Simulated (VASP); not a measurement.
# RaBr2 in VASP: further runs

RaBr2 is run at these levels: PBE; tasks: single point.

Everything below comes from runs of VASP 6.6.1. Logs are shortened: lines on timing, memory, paths and dates and some standing lists are left out, and cuts for length are marked.

### 1 The cell of the first run

Symmetry: Fm-3m, No. 225, cubic system. Conventional cell: a = 8.764 Å, b = 8.764 Å, c = 8.764 Å, α = 90.00°, β = 90.00°, γ = 90.00°. Within 5.0 Å of Ra (site symmetry m-3m) lie 8 Br at 3.79 Å. Br (site symmetry -43m) has 4 Ra at 3.79 Å and 6 Br at 4.38 Å within 5.0 Å.

### 2 Single point, PBE

INCAR reads:

```
SYSTEM = RaBr2
ALGO = Normal
EDIFF = 1E-7
ENCUT = 520
GGA = PE
ISIF = 2
ISMEAR = 0
LASPH = .TRUE.
LCHARG = .FALSE.
LREAL = .FALSE.
LWAVE = .FALSE.
NBANDS = 19
NELM = 100
PREC = Accurate
SIGMA = 0.05
```

KPOINTS reads:

```
k-points
0
G
  4 4 4
  0 0 0
```

POSCAR reads:

```
RaBr2
1.0
    0.0000000000      4.3819191912      4.3819191912
    4.3819191912      0.0000000000      4.3819191912
    4.3819191912      4.3819191912      0.0000000000
Ra Br
1 2
Direct
    0.0000000000      0.0000000000      0.0000000000
    0.2500000000      0.2500000000      0.2500000000
    0.7500000000      0.7500000000      0.7500000000
```

Potentials or basis: VASP PAW PBE potentials, release 64 (Ra_sv, Br).

The run is started by

```sh
> cat potpaw_PBE.64/Ra_sv/POTCAR potpaw_PBE.64/Br/POTCAR > POTCAR
> mpirun -np 1 vasp_std > vasp.out
```

OUTCAR:

```text
SYSTEM = RaBr2
   EDIFF = 1E-7
   ENCUT = 520
   GGA = PE
   ISIF = 2
   ISMEAR = 0
   LASPH = .TRUE.
   LREAL = .FALSE.
   NELM = 100
   PREC = Accurate

 ion  position               nearest neighbor table
   1  0.000  0.000  0.000-
   2  0.250  0.250  0.250-
   3  0.750  0.750  0.750-

  LATTYP: Found a face centered cubic cell.
 ALAT       =     8.7638383824

  Lattice vectors:

 A1 = (   0.0000000000,   4.3819191912,   4.3819191912)
 A2 = (   4.3819191912,   0.0000000000,   4.3819191912)
 A3 = (   4.3819191912,   4.3819191912,   0.0000000000)

Analysis of symmetry for initial positions (statically):
=====================================================================
 Subroutine PRICEL returns:
 Original cell was already a primitive cell.

 Routine SETGRP: Setting up the symmetry group for a
 face centered cubic supercell.

 Subroutine GETGRP returns: Found 48 space group operations
 (whereof 48 operations were pure point group operations)
 out of a pool of 48 trial point group operations.

The static configuration has the point symmetry O_h .

Analysis of symmetry for dynamics (positions and initial velocities):
=====================================================================
 Subroutine PRICEL returns:
 Original cell was already a primitive cell.

 Routine SETGRP: Setting up the symmetry group for a
 face centered cubic supercell.

 Subroutine GETGRP returns: Found 48 space group operations
 (whereof 48 operations were pure point group operations)
 out of a pool of 48 trial point group operations.

The dynamic configuration has the point symmetry O_h .

 Subroutine INISYM returns: Found 48 space group operations
 (whereof 48 operations are pure point group operations),
 and found     1 'primitive' translations

----------------------------------------------------------------------------------------

                                     Primitive cell

  volume of cell :     168.2764

  direct lattice vectors                    reciprocal lattice vectors
     0.000000000  4.381919191  4.381919191    -0.114105253  0.114105253  0.114105253
     4.381919191  0.000000000  4.381919191     0.114105253 -0.114105253  0.114105253
     4.381919191  4.381919191  0.000000000     0.114105253  0.114105253 -0.114105253

  length of vectors
     6.196969549  6.196969549  6.196969549     0.197636096  0.197636096  0.197636096

  position of ions in fractional coordinates (direct lattice)
     0.000000000  0.000000000  0.000000000
     0.250000000  0.250000000  0.250000000
     0.750000000  0.750000000  0.750000000

  ion indices of the primitive-cell ions
   primitive index   ion index
                 1           1
                 2           2
                 3           3

----------------------------------------------------------------------------------------

 KPOINTS: k-points

Automatic generation of k-mesh.
 Grid dimensions read from file:
 generate k-points for:    4    4    4

 Generating k-lattice:

  Cartesian coordinates                     Fractional coordinates (reciprocal lattice)
    -0.028526313  0.028526313  0.028526313     0.250000000  0.000000000  0.000000000
     0.028526313 -0.028526313  0.028526313     0.000000000  0.250000000  0.000000000
     0.028526313  0.028526313 -0.028526313     0.000000000  0.000000000  0.250000000

  Length of vectors
     0.049409024  0.049409024  0.049409024

  Shift w.r.t. Gamma in fractional coordinates (k-lattice)
     0.000000000  0.000000000  0.000000000

 Subroutine IBZKPT returns following result:
 ===========================================

 Found      8 irreducible k-points:

 Following reciprocal coordinates:
            Coordinates               Weight
  0.000000  0.000000  0.000000      1.000000
  0.250000  0.000000  0.000000      8.000000
  0.500000  0.000000  0.000000      4.000000
  0.250000  0.250000  0.000000      6.000000
  0.500000  0.250000  0.000000     24.000000
 -0.250000  0.250000  0.000000     12.000000
  0.500000  0.500000  0.000000      3.000000
 -0.250000  0.500000  0.250000      6.000000
   k-points           NKPTS =      8   k-points in BZ     NKDIM =      8   number of bands    NBANDS=     19
   number of dos      NEDOS =    301   number of ions     NIONS =      3
   total plane-waves  NPLWV = 110592
   dimension x,y,z NGX =    48 NGY =   48 NGZ =   48
   dimension x,y,z NGXF=    96 NGYF=   96 NGZF=   96
   ions per type =               1   2
   NGX,Y,Z   is equivalent  to a cutoff of  12.88, 12.88, 12.88 a.u.
   NGXF,Y,Z  is equivalent  to a cutoff of  25.75, 25.75, 25.75 a.u.
 SYSTEM =  RaBr2
   PREC   = accura    normal or accurate (medium, high low for compatibility)
   ISTART =      0    job   : 0-new  1-cont  2-samecut
   ICHARG =      2    charge: 1-file 2-atom 10-const
   ISPIN  =      1    spin polarized calculation?
   LNONCOLLINEAR =      F non collinear calculations
   LSORBIT =      F    spin-orbit coupling
   LASPH  =      T    aspherical Exc in radial PAW
   ENCUT  =  520.0 eV  38.22 Ry    6.18 a.u.  11.52 11.52 11.52*2*pi/ulx,y,z
   NELM   =    100;   NELMIN=  2; NELMDL= -5     # of ELM steps
   EDIFF  = 0.1E-06   stopping-criterion for ELM
   LREAL  =      F    real-space projection
   EDIFFG = 0.1E-05   stopping-criterion for IOM
   NSW    =      0    number of steps for IOM
   IBRION =     -1    ionic relax: 0-MD 1-quasi-New 2-CG
   NFREE  =      0    steps in history (QN), initial steepest desc. (CG)
   ISIF   =      2    stress and relaxation
   ISYM   =      2    0-nonsym 1-usesym 2-fastsym
   POTIM  = 0.5000    time-step for ionic-motion
   TEBEG  =    0.0;   TEEND  =   0.0 temperature during run
   PSTRESS=    0.0 pullay stress
   NELECT =      24.0000    total number of electrons
   NUPDOWN=      -1.0000    fix difference up-down
   EMIN   =  10.00;   EMAX   =-10.00  energy-range for DOS
[... 5 lines left out ...]
     AMIX     =   0.40;   BMIX     =  1.00
     AMIX_MAG =   1.60;   BMIX_MAG =  1.00
  volume/ion in A,a.u.               =      56.09       378.53
  Fermi-wavevector in a.u.,A,eV,Ry     =   0.855338  1.616354  9.954054  0.731602
  Thomas-Fermi vector in A             =   1.972072
   LORBIT       =      0    0 simple, 1 ext, 2 COOP (PROOUT), +10 PAW based schemes
   GGA     = PE    functional components
   LHFCALC =     F    Hartree Fock is set to
   AEXX    =    0.0000 exact exchange contribution
   IVDW    =     0    specifies the selected vdW correction
   LEPSILON=     F    determine dielectric tensor
   LRPA    =     F    only Hartree local field effects (RPA)
 non-spin polarized calculation
 Gauss-broadening in eV      SIGMA  =   0.05
  energy-cutoff  :      520.00
  volume of cell :      168.28
 maximum number of plane-waves:      4573
 NGX is ok and might be reduce to    48
   NGX = 23   NGY = 23   NGZ = 23

 number of electron      23.9999996 magnetization

 Free energy of the ion-electron system (eV)
  ---------------------------------------------------
  ext. energy  EPLUGINS =         0.00000000
  ---------------------------------------------------
  free energy    TOTEN  =       -10.66666503 eV

  energy without entropy =      -10.66666503  energy(sigma->0) =      -10.66666503

 E-fermi :  -1.3125     XC(G=0):  -6.5150

 val. band max:       -1.5634612445   @ k =   0.5000   0.5000   0.0000
 cond. band min:       1.8673084547   @ k =   0.0000   0.0000   0.0000
 fundamental gap:      3.4307696992
 Fermi energy:        -1.3125497590

 k-point     1 :       0.0000    0.0000    0.0000
  band No.  band energies     occupation
      1     -30.2688      2.00000
      2     -13.9166      2.00000
      3     -13.7449      2.00000
      4     -11.8455      2.00000
      5     -11.8455      2.00000
      6     -11.8455      2.00000
      7      -2.5283      2.00000
      8      -2.5283      2.00000
      9      -2.5283      2.00000
     10      -1.6826      2.00000
     11      -1.6826      2.00000
     12      -1.6826      2.00000
     13       1.8673      0.00000
     14       3.7379      0.00000
     15       3.7379      0.00000
     16       5.4901      0.00000
     17       5.4901      0.00000
     18       5.4901      0.00000
     19       6.1474      0.00000

 k-point     2 :       0.2500    0.0000    0.0000
  band No.  band energies     occupation
      1     -30.2686      2.00000
      2     -13.9138      2.00000
      3     -13.7744      2.00000
      4     -11.8487      2.00000
      5     -11.8487      2.00000
      6     -11.8116      2.00000
      7      -2.4147      2.00000
      8      -2.4147      2.00000
      9      -2.3472      2.00000
     10      -2.0024      2.00000
     11      -1.8046      2.00000
     12      -1.8046      2.00000
     13       2.6936      0.00000
     14       3.9012      0.00000
     15       3.9012      0.00000
     16       4.6818      0.00000
     17       5.2212      0.00000
     18       5.2212      0.00000
     19       5.6022      0.00000

 k-point     3 :       0.5000    0.0000    0.0000
  band No.  band energies     occupation
      1     -30.2685      2.00000
      2     -13.8835      2.00000
      3     -13.8324      2.00000
      4     -11.8518      2.00000
      5     -11.8518      2.00000
      6     -11.7754      2.00000
      7      -2.3071      2.00000
      8      -2.2357      2.00000
      9      -2.2357      2.00000
     10      -2.1082      2.00000
     11      -1.9871      2.00000
     12      -1.9871      2.00000
     13       3.6947      0.00000
     14       4.0346      0.00000
     15       4.0346      0.00000
     16       4.5014      0.00000
     17       4.7182      0.00000
     18       5.0888      0.00000
     19       5.0888      0.00000

 k-point     4 :       0.2500    0.2500    0.0000
  band No.  band energies     occupation
      1     -30.2686      2.00000
      2     -13.9213      2.00000
      3     -13.7745      2.00000
      4     -11.8529      2.00000
      5     -11.8529      2.00000
      6     -11.7950      2.00000
      7      -2.4586      2.00000
      8      -2.4586      2.00000
      9      -2.3514      2.00000
     10      -2.0980      2.00000
     11      -1.6845      2.00000
     12      -1.6845      2.00000
     13       2.8622      0.00000
     14       3.7498      0.00000
     15       4.0480      0.00000
     16       4.7116      0.00000
     17       5.0025      0.00000
     18       5.0025      0.00000
     19       5.6000      0.00000

 k-point     5 :       0.5000    0.2500    0.0000
  band No.  band energies     occupation
      1     -30.2684      2.00000
      2     -13.8975      2.00000
      3     -13.8263      2.00000
      4     -11.8560      2.00000
      5     -11.8360      2.00000
      6     -11.7782      2.00000
      7      -2.6354      2.00000
      8      -2.3802      2.00000
      9      -2.3175      2.00000
     10      -1.8359      2.00000
     11      -1.7948      2.00000
     12      -1.7579      2.00000
     13       3.5787      0.00000
     14       3.9079      0.00000
     15       4.1867      0.00000
     16       4.2456      0.00000
     17       4.7173      0.00000
     18       4.9309      0.00000
     19       5.8447      0.00000

 k-point     6 :      -0.2500    0.2500    0.0000
  band No.  band energies     occupation
      1     -30.2685      2.00000
      2     -13.8943      2.00000
      3     -13.8215      2.00000
      4     -11.8518      2.00000
      5     -11.8253      2.00000
      6     -11.8021      2.00000
      7      -2.5386      2.00000
      8      -2.3375      2.00000
      9      -2.1584      2.00000
     10      -2.0713      2.00000
     11      -2.0127      2.00000
     12      -1.6635      2.00000
     13       3.4617      0.00000
     14       3.8940      0.00000
     15       4.0763      0.00000
     16       4.4432      0.00000
     17       4.6042      0.00000
     18       5.0783      0.00000
     19       6.0249      0.00000

 k-point     7 :       0.5000    0.5000    0.0000
  band No.  band energies     occupation
      1     -30.2684      2.00000
      2     -13.9257      2.00000
      3     -13.8036      2.00000
      4     -11.8602      2.00000
      5     -11.8602      2.00000
      6     -11.7434      2.00000
      7      -2.8503      2.00000
      8      -2.3595      2.00000
      9      -2.3595      2.00000
     10      -1.7244      2.00000
     11      -1.7244      2.00000
     12      -1.5635      2.00000
     13       3.2551      0.00000
     14       3.7886      0.00000
     15       4.5323      0.00000
     16       4.8459      0.00000
     17       4.8459      0.00000
     18       4.8696      0.00000
     19       4.9339      0.00000

 k-point     8 :      -0.2500    0.5000    0.2500
  band No.  band energies     occupation
      1     -30.2684      2.00000
      2     -13.8666      2.00000
      3     -13.8666      2.00000
      4     -11.8603      2.00000
      5     -11.7997      2.00000
      6     -11.7997      2.00000
      7      -2.7408      2.00000
      8      -2.4916      2.00000
      9      -2.0647      2.00000
     10      -2.0647      2.00000
     11      -1.6858      2.00000
     12      -1.6053      2.00000
     13       3.7154      0.00000
     14       4.0110      0.00000
     15       4.0110      0.00000
     16       4.0489      0.00000
     17       4.8051      0.00000
     18       4.8887      0.00000
     19       6.7222      0.00000

------------------------ aborting loop because EDIFF is reached ----------------------------------------

  FORCE on cell =-STRESS in cart. coord.  units (eV):
  Direction    XX          YY          ZZ          XY          YZ          ZX
  --------------------------------------------------------------------------------------
  -------------------------------------------------------------------------------------
  Total       -3.5297216     -3.5297216     -3.5297216     -0.0000000      0.0000000      0.0000000
  in kB      -33.6068612    -33.6068612    -33.6068612     -0.0000000      0.0000000      0.0000000
  external PRESSURE =     -33.6068612 kB  Pullay stress =       0.0000000 kB

 VOLUME and BASIS-vectors are now :
 -----------------------------------------------------------------------------
  energy-cutoff  :      520.00
  volume of cell :      168.28
      direct lattice vectors                 reciprocal lattice vectors
     0.000000000  4.381919191  4.381919191    -0.114105253  0.114105253  0.114105253
     4.381919191  0.000000000  4.381919191     0.114105253 -0.114105253  0.114105253
     4.381919191  4.381919191  0.000000000     0.114105253  0.114105253 -0.114105253

 POSITION                                       TOTAL-FORCE (eV/Angst)
 -----------------------------------------------------------------------------------
      0.00000      0.00000      0.00000        -0.000000      0.000000     -0.000000
      2.19096      2.19096      2.19096         0.000000      0.000000      0.000000
      6.57288      6.57288      6.57288        -0.000000     -0.000000     -0.000000
 -----------------------------------------------------------------------------------
    total drift:                               -0.000000     -0.000000     -0.000000

  FREE ENERGIE OF THE ION-ELECTRON SYSTEM (eV)
  ---------------------------------------------------
  free  energy   TOTEN  =       -10.6666650252 eV

  energy  without entropy=      -10.6666650252  energy(sigma->0) =      -10.66666503
```

Wall time 32 s (1 thread of AMD EPYC 9R45 (Zen 5), shared host); peak memory 0.3 GiB.

What came out:

* Free energy: -10.6667 eV
* Pressure: -3.4 GPa
* Band gap on the k mesh: 3.43 eV (least direct gap 3.55 eV)

Caveat: the cell stands under tension; spin-orbit coupling is left out, which moves the levels of the heavy elements. A k mesh can miss the band edges.

### 3 Single point, PBE

This run uses another cell than the first one, of 41.81 Å³/atom.

INCAR reads:

```
SYSTEM = RaBr2
ALGO = Normal ; EDIFF = 1E-7
ENCUT = 520 ; GGA = PE
ISIF = 2 ; ISMEAR = 0
LASPH = .TRUE. ; LCHARG = .TRUE.
LELF = .TRUE. ; LREAL = .FALSE.
LVHAR = .TRUE. ; LWAVE = .FALSE.
NBANDS = 19 ; NELM = 100
PREC = Accurate ; SIGMA = 0.05
```

KPOINTS reads:

```
k-points
0
G
  6 6 6
  0 0 0
```

POSCAR reads:

```
RaBr2
1.0
    0.0000000000      3.9729355715      3.9729355715
    3.9729355715      0.0000000000      3.9729355715
    3.9729355715      3.9729355715      0.0000000000
Ra Br
1 2
Direct
    0.0000000000      0.0000000000      0.0000000000
    0.2500000000      0.2500000000      0.2500000000
    0.7500000000      0.7500000000      0.7500000000
```

Potentials or basis: VASP PAW PBE potentials, release 64 (Ra_sv, Br).

The run is started by

```sh
> cat potpaw_PBE.64/Ra_sv/POTCAR potpaw_PBE.64/Br/POTCAR > POTCAR
> mpirun -np 1 vasp_std > vasp.out
```

It took 41 s on 1 thread of AMD EPYC 9R45 (Zen 5), shared host; peak memory 0.24 GiB.

The run converged. Its results:

- Free energy: -11.2578 eV
- Pressure: 0.0 GPa
- Band gap on the k mesh: 4.23 eV (least direct gap 4.37 eV)

Levels at points of the mesh, in eV from the valence-band top:
| k point | band 10 | band 11 | band 12 | band 13 | band 14 | band 15 |
| --- | --- | --- | --- | --- | --- | --- |
| (0.00, 0.00, 0.00) | -0.14 | -0.14 | -0.14 | 4.23 | 5.56 | 5.56 |
| (0.50, 0.00, 0.00) | -0.80 | -0.57 | -0.57 | 6.12 | 6.12 | 6.54 |
| (0.50, 0.50, 0.00) | -0.27 | -0.27 | 0.00 | 5.03 | 6.11 | 6.99 |

Caveat: spin-orbit coupling is left out, which moves the levels of the heavy elements.

### 4 Single point, PBE

INCAR reads:

```
SYSTEM = RaBr2
PREC = Accurate ; ENCUT = 520
EDIFF = 1E-7 ; ISMEAR = 0
SIGMA = 0.05 ; LREAL = .False.
LASPH = .True. ; NELM = 100
ALGO = Normal ; ISIF = 2
LWAVE = .False. ; LCHARG = .True.
GGA = PE ; LELF = .True.
LVHAR = .True. ; NBANDS = 33
```

KPOINTS reads:

```
regular mesh
0
Gamma
  6 6 6
  0 0 0
```

POSCAR reads:

```
RaBr2
1.0
   -0.0009131334      3.9754873670      3.9754719462
    3.9716280335      0.0026891227      3.9718696902
    7.9459974671      7.9465116220      0.0026368452
Ra Br
2 4
Direct
    0.0025025171     -0.0003575981     -0.0003493065
    0.0029801655     -0.0017827527      0.4996696536
    0.2527809755      0.2488704616      0.1247171938
    0.7524896681      0.7487802820      0.3746260038
    0.2530091651      0.2483521588      0.6244749943
    0.7523193158      0.7494044646      0.8747047016
```

The run is started by

```sh
> cat potpaw_PBE.64/Ra_sv/POTCAR potpaw_PBE.64/Br/POTCAR > POTCAR
> mpirun -np 1 vasp_std > vasp.out
```

Run time: 16 min. Hardware: 1 thread of AMD EPYC 9R45 (Zen 5), shared host; peak memory 0.97 GiB.

It converged, with:

```yaml
Free_energy: -22.5156 eV
Pressure: 0.0 GPa
Largest_force: 0.005 eV/Å
Band_gap_on_the_k_mesh: 4.23 eV
```

Forces on the atoms (eV/Å):
```
Ra  -0.004  0.001 -0.004
Ra   0.002 -0.003  0.001
Br   0.000 -0.002  0.001
Br   0.000  0.002  0.001
Br   0.002  0.002 -0.001
Br   0.000  0.000  0.001
```

Levels at points of the mesh, in eV from the valence-band top:
```csv
k point,band 21,band 22,band 23,band 24,band 25,band 26,band 27,band 28
"(0.00, 0.00, 0.00)",-0.57,-0.14,-0.14,-0.14,4.23,5.56,5.56,6.11
"(0.50, 0.00, 0.00)",-0.57,-0.27,-0.27,0.00,5.03,6.11,6.11,6.12
"(0.00, 0.50, 0.00)",-0.57,-0.27,-0.27,0.00,5.03,6.11,6.12,6.12
"(0.50, 0.50, 0.00)",-0.57,-0.27,-0.27,0.00,5.03,6.11,6.11,6.12
"(0.00, 0.00, 0.50)",-0.33,-0.33,-0.33,-0.33,5.35,5.35,5.89,5.90
"(0.50, 0.00, 0.50)",-0.36,-0.36,-0.28,-0.28,5.52,5.52,6.44,6.44
"(0.00, 0.50, 0.50)",-0.36,-0.36,-0.28,-0.28,5.52,5.52,6.44,6.44
"(0.50, 0.50, 0.50)",-0.36,-0.36,-0.28,-0.28,5.52,5.52,6.44,6.44
```

Caveat: spin-orbit coupling is left out, which moves the levels of the heavy elements. A k mesh can miss the band edges.

### 5 Overview

```csv
cell,k mesh,gap on the mesh (eV),pressure (GPa)
"a = 6.197 Å, angles 60.0°, 3 atoms, atomic positions A",4 × 4 × 4,3.43,-3.4
"a = 5.619 Å, angles 60.0°, 3 atoms, atomic positions A",6 × 6 × 6,4.23,0.0
"a = 5.622, b = 5.617, c = 11.238 Å, angles 60.0°, 6 atoms, atomic positions B",6 × 6 × 6,4.23,0.0
```

Alike in all rows: task single point; level PBE; potentials or basis VASP PAW PBE potentials, release 64 (Ra_sv, Br); no spin polarisation; cutoff (eV) 520; smearing gaussian 0.05 eV.

Caveats: spin-orbit coupling is left out, which moves the levels of the heavy elements; the cell stands under tension (at least some runs).

Absolute energies hang on the potentials; compare differences alone.
